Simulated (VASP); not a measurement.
# ZrS2 in VASP: notebook, part 2 of 2

VASP 6.6.1. The steps go on from the part before.

**4. Single point, PBE+D3(BJ)**

This run uses another cell than the first one.

File INCAR:

```
PREC     = Accurate       # precision mode
ENCUT    = 400            # plane-wave cutoff, eV
EDIFF    = 1E-6           # SCF threshold, eV
ISMEAR   = 0              # smearing method
SIGMA    = 0.02           # smearing width, eV
LREAL    = F              # projectors in reciprocal space
LASPH    = T              # aspherical terms in the spheres
NELM     = 120            # most SCF steps
ALGO     = Normal         # electronic algorithm
ISIF     = 2              # what is computed and relaxed
LWAVE    = F              # write WAVECAR
LCHARG   = T              # write CHGCAR
LDIPOL   = T            
IDIPOL   = 3            
DIPOL    = 0.5 0.5 0.500
GGA      = PE             # functional
IVDW     = 12             # dispersion correction
LELF     = T              # ELF
LVHAR    = T            
LVACPOTAV= T            
NBANDS   = 19             # bands
GGA_COMPAT= F            
NELMDL   = -8
```

File KPOINTS:

```
Automatic mesh
0
Gamma
  9 9 1
```

File POSCAR:

```
ZrS2
1.0
    3.5760000000      0.0000000000      0.0000000000
   -1.7880000000      3.0969068439      0.0000000000
    0.0000000000      0.0000000000     31.8416303012
S Zr
2 1
Direct
    0.6666666667      0.3333333333      0.4518083721
    0.3333333333      0.6666666667      0.5481916279
    0.0000000000      0.0000000000      0.5000000000
```

Potentials or basis: VASP PAW PBE potentials, release 64 (S, Zr_sv).

Started as:

```bash
$ cat potpaw_PBE.64/S/POTCAR potpaw_PBE.64/Zr_sv/POTCAR > POTCAR
$ mpirun -np 1 vasp_std > vasp.out
```

OUTCAR:

```text
PREC = Accurate
   ENCUT = 400
   EDIFF = 1E-6
   ISMEAR = 0
   LREAL = F
   LASPH = T
   NELM = 120
   ISIF = 2
   GGA = PE
   IVDW = 12
   NELMDL = -8
 IVDW          = 12

 ion  position               nearest neighbor table
   1  0.667  0.333  0.452-   3 2.57   3 2.57   3 2.57
   2  0.333  0.667  0.548-   3 2.57   3 2.57   3 2.57
   3  0.000  0.000  0.500-   1 2.57   2 2.57   2 2.57   1 2.57   1 2.57   2 2.57

  LATTYP: Found a hexagonal cell.
 ALAT       =     3.5760000000
 C/A-ratio  =     8.9042590328

  Lattice vectors:

 A1 = (   3.5760000000,   0.0000000000,   0.0000000000)
 A2 = (  -1.7880000000,   3.0969068439,   0.0000000000)
 A3 = (   0.0000000000,   0.0000000000,  31.8416303012)

Analysis of symmetry for initial positions (statically):
=====================================================================
 Subroutine PRICEL returns:
 Original cell was already a primitive cell.

 Routine SETGRP: Setting up the symmetry group for a
 hexagonal supercell.

 Subroutine GETGRP returns: Found 12 space group operations
 (whereof 12 operations were pure point group operations)
 out of a pool of 24 trial point group operations.

The static configuration has the point symmetry D_3d.

Analysis of symmetry for dynamics (positions and initial velocities):
=====================================================================
 Subroutine PRICEL returns:
 Original cell was already a primitive cell.

 Routine SETGRP: Setting up the symmetry group for a
 hexagonal supercell.

 Subroutine GETGRP returns: Found 12 space group operations
 (whereof 12 operations were pure point group operations)
 out of a pool of 24 trial point group operations.

The dynamic configuration has the point symmetry D_3d.

 Subroutine INISYM returns: Found 12 space group operations
 (whereof 12 operations are pure point group operations),
 and found     1 'primitive' translations

[... 104 lines left out ...]
  volume/ion in A,a.u.               =     117.54       793.22
  Fermi-wavevector in a.u.,A,eV,Ry     =   0.668403  1.263098  6.078570  0.446762
  Thomas-Fermi vector in A             =   1.743304
   LORBIT       =      0    0 simple, 1 ext, 2 COOP (PROOUT), +10 PAW based schemes
   GGA     = PE    functional components
   LHFCALC =     F    Hartree Fock is set to
   AEXX    =    0.0000 exact exchange contribution
   IVDW    =    12    specifies the selected vdW correction
   LEPSILON=     F    determine dielectric tensor
   LRPA    =     F    only Hartree local field effects (RPA)
 non-spin polarized calculation
 Gauss-broadening in eV      SIGMA  =   0.02
  energy-cutoff  :      400.00
  volume of cell :      352.63
 maximum number of plane-waves:      6450
 NGX is ok and might be reduce to    24

 dipolmoment           0.000000      0.000000      0.000000 electrons x Angstroem

 number of electron      23.9999998 magnetization

 dipolmoment           0.000000      0.000000     -0.000000 electrons x Angstroem

 Free energy of the ion-electron system (eV)
  ---------------------------------------------------
  ext. energy  EPLUGINS =         0.00000000
  ---------------------------------------------------
  free energy    TOTEN  =       -21.35643818 eV

  energy without entropy =      -21.35643818  energy(sigma->0) =      -21.35643818

 E-fermi :  -3.9637     XC(G=0):  -2.1647

 val. band max:       -4.1062011762   @ k =   0.0000   0.0000   0.0000
 cond. band min:      -3.3664689016   @ k =   0.4444  -0.0000   0.0000
 fundamental gap:      0.7397322746
 Fermi energy:        -3.9637008699

 k-point     1 :       0.0000    0.0000    0.0000
  band No.  band energies     occupation
      1     -53.0682      2.00000
      2     -31.1309      2.00000
      3     -30.9602      2.00000
      4     -30.9602      2.00000
      5     -16.7038      2.00000
      6     -15.6604      2.00000
[... 241 lines left out ...]
      6     -15.4785      2.00000
[... 11 lines left out ...]
     18       4.1303      0.00000
     19       5.0036      0.00000

------------------------ aborting loop because EDIFF is reached ----------------------------------------

 Edisp (eV)   -0.75756

 E8    (eV) :    -0.3439

  FORCE on cell =-STRESS in cart. coord.  units (eV):
  Direction    XX          YY          ZZ          XY          YZ          ZX
  --------------------------------------------------------------------------------------
  -------------------------------------------------------------------------------------
  Total       0.57284     0.57284    -1.56768     0.00000     0.00000     0.00000
  in kB       2.60271     2.60271    -7.12272     0.00000     0.00000     0.00000
  external pressure =       -0.64 kB  Pullay stress =        0.00 kB

 VOLUME and BASIS-vectors are now :
 -----------------------------------------------------------------------------
  energy-cutoff  :      400.00
  volume of cell :      352.63
      direct lattice vectors                 reciprocal lattice vectors
     3.576000000  0.000000000  0.000000000     0.279642058  0.161451418  0.000000000
    -1.788000000  3.096906844  0.000000000     0.000000000  0.322902835  0.000000000
     0.000000000  0.000000000 31.841630301     0.000000000  0.000000000  0.031405427

 POSITION                                       TOTAL-FORCE (eV/Angst)
 -----------------------------------------------------------------------------------
      1.78800      1.03230     14.38632         0.000000      0.000000      0.496691
     -0.00000      2.06460     17.45532        -0.000000     -0.000000     -0.496691
      0.00000      0.00000     15.92082        -0.000000     -0.000000      0.000000
 -----------------------------------------------------------------------------------
    total drift:                               -0.000000     -0.000000     -0.000000

  FREE ENERGIE OF THE ION-ELECTRON SYSTEM (eV)
  ---------------------------------------------------
  free  energy   TOTEN  =       -22.1139939041 eV

  energy  without entropy=      -22.1139939041  energy(sigma->0) =      -22.11399390

 vacuum level on the upper side and lower side of the slab         2.097         2.097
```

Wall time 1.8 min (1 thread of Intel Xeon 8481C, shared host); peak memory 0.35 GiB.

Results:

```
Free energy                : -22.1140 eV
Largest force              : 0.497 eV/Å
Band gap on the k mesh     : 0.74 eV (least direct gap 1.63 eV)
Dispersion energy per atom : -0.253 eV
```

Forces in eV/Å, atoms in the order of the input:
```
S    0.000  0.000  0.497
S    0.000  0.000 -0.497
Zr   0.000  0.000  0.000
```

Caveat: semilocal functionals underestimate gaps, and a narrow one can read as zero.

**5. Single point, PBE+D3(BJ)**

This run uses another cell than the first one.

File INCAR:

```
SYSTEM = ZrS2
  PREC = Accurate
  ENCUT = 400
  EDIFF = 1E-6
  ISMEAR = 0
  SIGMA = 0.02
  LREAL = .False.
  LASPH = .True.
  NELM = 120
  ALGO = Normal
  ISIF = 2
  LWAVE = .False.
  LCHARG = .False.
  LDIPOL = .True.
  IDIPOL = 3
  DIPOL = 0.5 0.5 0.500
  GGA = PE
  IVDW = 12
  NBANDS = 19
  GGA_COMPAT = .False.
  NELMDL = -8
```

File KPOINTS:

```
Automatic mesh
0
Gamma
  9 9 1
  0 0 0
```

File POSCAR:

```
ZrS2
1.0
    3.5760000000      0.0000000000      0.0000000000
   -1.7880000000      3.0969068439      0.0000000000
    0.0000000000      0.0000000000     31.8416303012
S Zr
2 1
Direct
    0.6666666667      0.3333333333      0.4577597005
    0.3333333333      0.6666666667      0.5422402995
    0.0000000000      0.0000000000      0.5000000000
```

Potentials or basis: VASP PAW PBE potentials, release 64 (S, Zr_sv).

Started as:

```bash
$ cat potpaw_PBE.64/S/POTCAR potpaw_PBE.64/Zr_sv/POTCAR > POTCAR
$ mpirun -np 1 vasp_std > vasp.out
```

OUTCAR:

```text
SYSTEM = ZrS2
   PREC = Accurate
   ENCUT = 400
   EDIFF = 1E-6
   ISMEAR = 0
   LREAL = .False.
   LASPH = .True.
   NELM = 120
   ISIF = 2
   GGA = PE
   IVDW = 12
   NELMDL = -8
 IVDW          = 12

 ion  position               nearest neighbor table
   1  0.667  0.333  0.458-   3 2.46   3 2.46   3 2.46
   2  0.333  0.667  0.542-   3 2.46   3 2.46   3 2.46
   3  0.000  0.000  0.500-   1 2.46   2 2.46   2 2.46   1 2.46   1 2.46   2 2.46

  LATTYP: Found a hexagonal cell.
 ALAT       =     3.5760000000
 C/A-ratio  =     8.9042590328

  Lattice vectors:

 A1 = (   3.5760000000,   0.0000000000,   0.0000000000)
 A2 = (  -1.7880000000,   3.0969068439,   0.0000000000)
 A3 = (   0.0000000000,   0.0000000000,  31.8416303012)

Analysis of symmetry for initial positions (statically):
=====================================================================
 Subroutine PRICEL returns:
 Original cell was already a primitive cell.

 Routine SETGRP: Setting up the symmetry group for a
 hexagonal supercell.

 Subroutine GETGRP returns: Found 12 space group operations
 (whereof 12 operations were pure point group operations)
 out of a pool of 24 trial point group operations.

The static configuration has the point symmetry D_3d.

Analysis of symmetry for dynamics (positions and initial velocities):
=====================================================================
 Subroutine PRICEL returns:
 Original cell was already a primitive cell.

 Routine SETGRP: Setting up the symmetry group for a
 hexagonal supercell.

 Subroutine GETGRP returns: Found 12 space group operations
 (whereof 12 operations were pure point group operations)
 out of a pool of 24 trial point group operations.

The dynamic configuration has the point symmetry D_3d.

 Subroutine INISYM returns: Found 12 space group operations
[... 106 lines left out ...]
     AMIX_MAG =   1.60;   BMIX_MAG =  1.00
  volume/ion in A,a.u.               =     117.54       793.22
  Fermi-wavevector in a.u.,A,eV,Ry     =   0.668403  1.263098  6.078570  0.446762
  Thomas-Fermi vector in A             =   1.743304
   LORBIT       =      0    0 simple, 1 ext, 2 COOP (PROOUT), +10 PAW based schemes
   GGA     = PE    functional components
   LHFCALC =     F    Hartree Fock is set to
   AEXX    =    0.0000 exact exchange contribution
   IVDW    =    12    specifies the selected vdW correction
   LEPSILON=     F    determine dielectric tensor
   LRPA    =     F    only Hartree local field effects (RPA)
 non-spin polarized calculation
 Gauss-broadening in eV      SIGMA  =   0.02
  energy-cutoff  :      400.00
  volume of cell :      352.63
 maximum number of plane-waves:      6450
 NGX is ok and might be reduce to    24

 number of electron      23.9999998 magnetization

 dipolmoment           0.000000      0.000000     -0.000000 electrons x Angstroem

 Free energy of the ion-electron system (eV)
  ---------------------------------------------------
  ext. energy  EPLUGINS =         0.00000000
  ---------------------------------------------------
  free energy    TOTEN  =       -21.07026773 eV

  energy without entropy =      -21.07026773  energy(sigma->0) =      -21.07026773

 E-fermi :  -4.1140     XC(G=0):  -2.0943

 val. band max:       -4.2265667132   @ k =   0.0000   0.0000   0.0000
 cond. band min:      -2.8772560053   @ k =   0.4444  -0.0000   0.0000
 fundamental gap:      1.3493107079
 Fermi energy:        -4.1140341900

 k-point     1 :       0.0000    0.0000    0.0000
  band No.  band energies     occupation
      1     -52.6980      2.00000
      2     -30.8757      2.00000
      3     -30.6639      2.00000
      4     -30.6639      2.00000
      5     -17.0863      2.00000
      6     -15.5353      2.00000
[... 241 lines left out ...]
      6     -15.6745      2.00000
[... 11 lines left out ...]
     18       4.8551      0.00000
     19       4.9456      0.00000

------------------------ aborting loop because EDIFF is reached ----------------------------------------

 vacuum level on the upper side and lower side of the slab       (xc-potential included)        -0.006        -0.006

 Edisp (eV)   -0.78675

 E8    (eV) :    -0.3570

  FORCE on cell =-STRESS in cart. coord.  units (eV):
  Direction    XX          YY          ZZ          XY          YZ          ZX
  --------------------------------------------------------------------------------------
  -------------------------------------------------------------------------------------
  Total       4.91255     4.91255     5.12486     0.00000     0.00000     0.00000
  in kB      22.32013    22.32013    23.28474     0.00000     0.00000     0.00000
  external pressure =       22.64 kB  Pullay stress =        0.00 kB

 VOLUME and BASIS-vectors are now :
 -----------------------------------------------------------------------------
  energy-cutoff  :      400.00
  volume of cell :      352.63
      direct lattice vectors                 reciprocal lattice vectors
     3.576000000  0.000000000  0.000000000     0.279642058  0.161451418  0.000000000
    -1.788000000  3.096906844  0.000000000     0.000000000  0.322902835  0.000000000
     0.000000000  0.000000000 31.841630301     0.000000000  0.000000000  0.031405427

 POSITION                                       TOTAL-FORCE (eV/Angst)
 -----------------------------------------------------------------------------------
      1.78800      1.03230     14.57582         0.000000     -0.000000     -1.925110
     -0.00000      2.06460     17.26582        -0.000000      0.000000      1.925110
      0.00000      0.00000     15.92082        -0.000000     -0.000000      0.000000
 -----------------------------------------------------------------------------------
    total drift:                                0.000000     -0.000000      0.000000

  FREE ENERGIE OF THE ION-ELECTRON SYSTEM (eV)
  ---------------------------------------------------
  free  energy   TOTEN  =       -21.8570155570 eV

  energy  without entropy=      -21.8570155570  energy(sigma->0) =      -21.85701556

 vacuum level on the upper side and lower side of the slab         2.059         2.059
```

stdout:

```text
POSCAR found type information on POSCAR S Zr
 POSCAR found :  2 types and       3 ions
 scaLAPACK will be used
 LDA part: xc-table for (Slater+PW92), standard interpolation
 POSCAR, INCAR and KPOINTS ok, starting setup
 FFT: planning ... GRIDC
 FFT: planning ... GRID_SOFT
 FFT: planning ... GRID
 WAVECAR not read
 entering main loop
```

Run time: 2.8 min. Hardware: 1 thread of Intel Xeon 8481C, shared host; peak memory 0.35 GiB.

Results:

```yaml
Free_energy: -21.8570 eV
Largest_force: 1.925 eV/Å
Band_gap_on_the_k_mesh: 1.35 eV (least direct gap 1.67 eV)
Dispersion_energy_per_atom: -0.262 eV
```

Forces on the atoms (eV/Å):
```
S    0.000  0.000 -1.925
S    0.000  0.000  1.925
Zr   0.000  0.000  0.000
```

**6. Single point, PBE+D3(BJ)**

This run uses another cell than the first one.

File INCAR:

```
SYSTEM = ZrS2
PREC     = Accurate       ! precision mode
ENCUT    = 400            ! plane-wave cutoff, eV
EDIFF    = 1E-6           ! SCF threshold, eV
ISMEAR   = 0              ! smearing method
SIGMA    = 0.02           ! smearing width, eV
LREAL    = .False.        ! projectors in reciprocal space
LASPH    = .True.         ! aspherical terms in the spheres
NELM     = 120            ! most SCF steps
ALGO     = Normal         ! electronic algorithm
ISIF     = 2              ! what is computed and relaxed
LWAVE    = .False.        ! write WAVECAR
LCHARG   = .False.        ! write CHGCAR
LDIPOL   = .True.       
IDIPOL   = 3            
DIPOL    = 0.5 0.5 0.500
GGA      = PE             ! functional
IVDW     = 12             ! dispersion correction
NBANDS   = 19             ! bands
GGA_COMPAT= .False.      
NELMDL   = -8
```

KPOINTS is that of step 5.

File POSCAR:

```
ZrS2
1.0
    3.7950000000      0.0000000000      0.0000000000
   -1.8975000000      3.2865664074      0.0000000000
    0.0000000000      0.0000000000     31.8416303012
S Zr
2 1
Direct
    0.6666666667      0.3333333333      0.4506149658
    0.3333333333      0.6666666667      0.5493850342
    0.0000000000      0.0000000000      0.5000000000
```

Potentials or basis: VASP PAW PBE potentials, release 64 (S, Zr_sv).

Started as:

```bash
$ cat potpaw_PBE.64/S/POTCAR potpaw_PBE.64/Zr_sv/POTCAR > POTCAR
$ mpirun -np 1 vasp_std > vasp.out
```

It took 2.5 min on 1 thread of Intel Xeon 8481C, shared host; peak memory 0.41 GiB.

The run converged. Its results:

```yaml
Free_energy: -21.7476 eV
Largest_force: 1.670 eV/Å
Band_gap_on_the_k_mesh: 1.02 eV (least direct gap 1.60 eV)
Dispersion_energy_per_atom: -0.220 eV
```

Forces in eV/Å, atoms in the order of the input:
```
S    0.000  0.000  1.670
S    0.000  0.000 -1.670
Zr   0.000  0.000  0.000
```

Levels at points of the mesh, in eV from the valence-band top:
```
           k point  band 8  band 9  band 10  band 11  band 12  band 13  band 14  band 15  band 16  band 17
(0.00, 0.00, 0.00)   -2.09   -2.09    -0.75     0.00     0.00     1.60     1.60     2.16     4.41     4.41
```

**7. Summary**

| cell | gap on the mesh (eV) | largest force (eV/Å) |
| --- | --- | --- |
| a = 3.430, b = 3.430, c = 31.842 Å, angles 90.0, 90.0, 120.0°, 3 atoms, atomic positions A | 0.87 | 2.64 |
| a = 3.430, b = 3.430, c = 31.842 Å, angles 90.0, 90.0, 120.0°, 3 atoms, atomic positions B | 1.00 | 3.26 |
| a = 3.576, b = 3.576, c = 31.842 Å, angles 90.0, 90.0, 120.0°, 3 atoms, atomic positions C | 0.74 | 0.50 |
| a = 3.576, b = 3.576, c = 31.842 Å, angles 90.0, 90.0, 120.0°, 3 atoms, atomic positions B | 1.35 | 1.93 |
| a = 3.795, b = 3.795, c = 31.842 Å, angles 90.0, 90.0, 120.0°, 3 atoms, atomic positions D | 1.02 | 1.67 |

Alike in all rows: task single point; level PBE+D3(BJ); potentials or basis VASP PAW PBE potentials, release 64 (S, Zr_sv); no spin polarisation; k mesh 9 × 9 × 1; cutoff (eV) 400; smearing gaussian 0.02 eV.

Caveats: semilocal functionals underestimate gaps, and a narrow one can read as zero (at least some runs).

Absolute energies hang on the potentials; compare differences alone.
